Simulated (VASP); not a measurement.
Crystal: Al2O3.

```
Al O
1.0
    -4.56860    4.56860    4.56860
     4.56860   -4.56860    4.56860
     4.56860    4.56860   -4.56860
Al O
4 6
Direct
  0.75000 0.75000 0.75000
  0.50000 0.00000 0.75000
  0.00000 0.75000 0.50000
  0.75000 0.50000 0.00000
  0.58670 0.83670 0.75000
  0.83670 0.75000 0.58670
  0.75000 0.58670 0.83670
  0.25000 0.91330 0.66330
  0.66330 0.25000 0.91330
  0.91330 0.66330 0.25000
```

The cell was generated, and may not be a known phase.

```yaml
Program: VASP 6.6.1
Task: relaxation of cell and atoms
Functional: PBE
Potentials_or_basis: VASP PAW PBE potentials, release 64 (Al, O)
Cutoff: 600 eV
k_mesh: 4 × 4 × 4
Occupations: gaussian, width 0.02 eV
Spin: no spin polarisation
```

At the start: pressure 3.7 GPa; volume 38.14 Å³/atom.

Q: How do energy, volume and symmetry change on relaxing?

A: Over 7 steps the energy falls by 69.5 meV/atom and the volume is 41.92 Å³/atom (+9.9 %); space group I2_13 (No. 199, to 0.1 Å) before and after.

The path:
| step | energy change (eV) | largest force (eV/Å) | pressure (GPa) | volume (Å³) |
| --- | --- | --- | --- | --- |
| 1 | 0.0000 | 0.6957 | 3.69 | 381.43 |
| 2 | -0.2818 | 1.0035 | -2.05 | 431.97 |
| 3 | -0.3814 | 0.9393 | -0.37 | 413.82 |
| 4 | -0.5539 | 0.6238 | -0.36 | 417.81 |
| 5 | -0.6809 | 0.0716 | -0.67 | 425.49 |
| 6 | -0.6748 | 0.0749 | 0.85 | 411.91 |
| 7 | -0.6947 | 0.0054 | 0.00 | 419.24 |

Final structure:
```
Al O
1.0
    -4.71485    4.71485    4.71485
     4.71485   -4.71485    4.71485
     4.71485    4.71485   -4.71485
Al O
4 6
Direct
  0.72976 0.72976 0.72976
  0.50000 0.00000 0.77024
  0.00000 0.77024 0.50000
  0.77024 0.50000 0.00000
  0.59161 0.84161 0.75000
  0.84161 0.75000 0.59161
  0.75000 0.59161 0.84161
  0.25000 0.90839 0.65839
  0.65839 0.25000 0.90839
  0.90839 0.65839 0.25000
```

The PBE cell relaxation behind this (10 atoms in its input) took 13 min (wall time) on one MPI rank of Intel Xeon Platinum 8488C (Sapphire Rapids). Launch command: `mpirun -np 1 vasp_std > vasp.out`. The host was shared with other jobs, which can slow a run.
